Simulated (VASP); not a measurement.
Input of a VASP 6.6.1 run:

File POSCAR:

```
P
1.0
    2.4072602641      0.0000000000      0.0000000000
    0.0000000000      2.4072602641      0.0000000000
    0.0000000000      0.0000000000      2.4073686090
P
1
Direct
    0.0000000000      0.0000000000      0.0000000000
```

INCAR.step1

```
PREC = Accurate
ENCUT = 520
EDIFF = 1E-6
ISMEAR = 0
SIGMA = 0.1
LREAL = False
LASPH = True
NELM = 100
ALGO = Normal
ISIF = 2
LWAVE = False
LCHARG = True
GGA = PE
IVDW = 12
NBANDS = 8
```

KPOINTS.step1

```
regular mesh
0
Gamma
  18 18 18
```

Contents of INCAR.step2:

```
PREC = Accurate
ENCUT = 520
EDIFF = 1E-6
ISMEAR = -5
SIGMA = 0.1
LREAL = False
LASPH = True
NELM = 100
ALGO = Normal
ISIF = 2
LWAVE = False
LCHARG = False
GGA = PE
IVDW = 12
LORBIT = 11
NBANDS = 8
NEDOS = 2001
ICHARG = 11
```

The input KPOINTS.step2:

```
regular mesh
0
Gamma
  27 27 27
```

Potentials or basis: VASP PAW PBE potentials, release 64 (P).

Command:

```bash
$ cat potpaw_PBE.64/P/POTCAR > POTCAR
$ cp INCAR.step1 INCAR
$ cp KPOINTS.step1 KPOINTS
$ mpirun -np 1 vasp_std > vasp.out
$ cp INCAR.step2 INCAR
$ cp KPOINTS.step2 KPOINTS
$ mpirun -np 1 vasp_std > vasp.out
```

(1) Estimate the dispersion energy per atom.

Results:

(1) -0.507 eV.

Caveat: an odd number of electrons without spin polarisation forces a metal; a magnetic or distorted state may lie lower.

The VASP run behind this took 85 s (wall time) on one MPI rank of Intel Xeon Platinum 8259CL (Skylake/Cascade Lake). The host was shared, so the time is rough.
